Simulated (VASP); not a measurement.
Write the native input for VASP 6.6.1 that does the following.

```yaml
Task: single point
Functional: PBE
Potentials_or_basis: VASP PAW PBE potentials, release 64 (V_sv, Sb, S)
Cutoff: 520 eV
k_mesh: 8 × 8 × 8
Occupations: gaussian, width 0.1 eV
Spin: collinear spin, ferromagnetic start
Starting_moments: "[2.99, 0.0, 0.0, 0.0, 0.0, 0.0] μB"
Dipole_correction: no
Further_INCAR_settings: ALGO = Normal; EDIFF = 1e-06; NBANDS = 34
```

The structure of VSbS4 lies in POSCAR:

```
VSbS4
1.0
    0.0000000000      3.7896383539      3.7896383539
    3.7896383539      0.0000000000      3.7896383539
    3.7896383539      3.7896383539      0.0000000000
V Sb S
1 1 4
Direct
    0.2500000000      0.2500000000      0.2500000000
    0.0000000000      0.0000000000      0.0000000000
    0.6227093218      0.6227093218      0.6227093218
    0.6227093218      0.6227093218      0.1318720345
    0.6227093218      0.1318720345      0.6227093218
    0.1318720345      0.6227093218      0.6227093218
```

The cell was generated, and may not be a known phase.

The input as run:

INCAR

```
  ALGO = Normal
  EDIFF = 1E-6
  ENCUT = 520
  GGA = PE
  ISIF = 2
  ISMEAR = 0
  ISPIN = 2
  LASPH = True
  LCHARG = False
  LMAXMIX = 4
  LORBIT = 11
  LREAL = False
  LWAVE = False
  MAGMOM = 2.99 0 0 0 0 0
  NBANDS = 34
  NELM = 150
  PREC = Accurate
  SIGMA = 0.1
```

KPOINTS

```
k-points
0
Gamma
  8 8 8
```

Potentials or basis: VASP PAW PBE potentials, release 64 (V_sv, Sb, S).

Run with:

```sh
$ cat potpaw_PBE.64/V_sv/POTCAR potpaw_PBE.64/Sb/POTCAR potpaw_PBE.64/S/POTCAR > POTCAR
$ mpirun -np 1 vasp_std > vasp.out
```

It gave:

| Quantity | Value |
| --- | --- |
| Pressure | -0.1 GPa |
| Largest force | 0.018 eV/Å |
| Net moment | 2.57 μB per cell |
| Site moments | V +2.55; Sb -0.09; S -0.03 μB |
| Valence electrons inside the program's atomic spheres | V 11.19; Sb 2.28; S 3.52 |

Wall time 2.3 min on 1 thread of AMD EPYC 9R45 96-Core Processor (Zen 5), with other jobs on the host, peak memory 0.36 GiB.
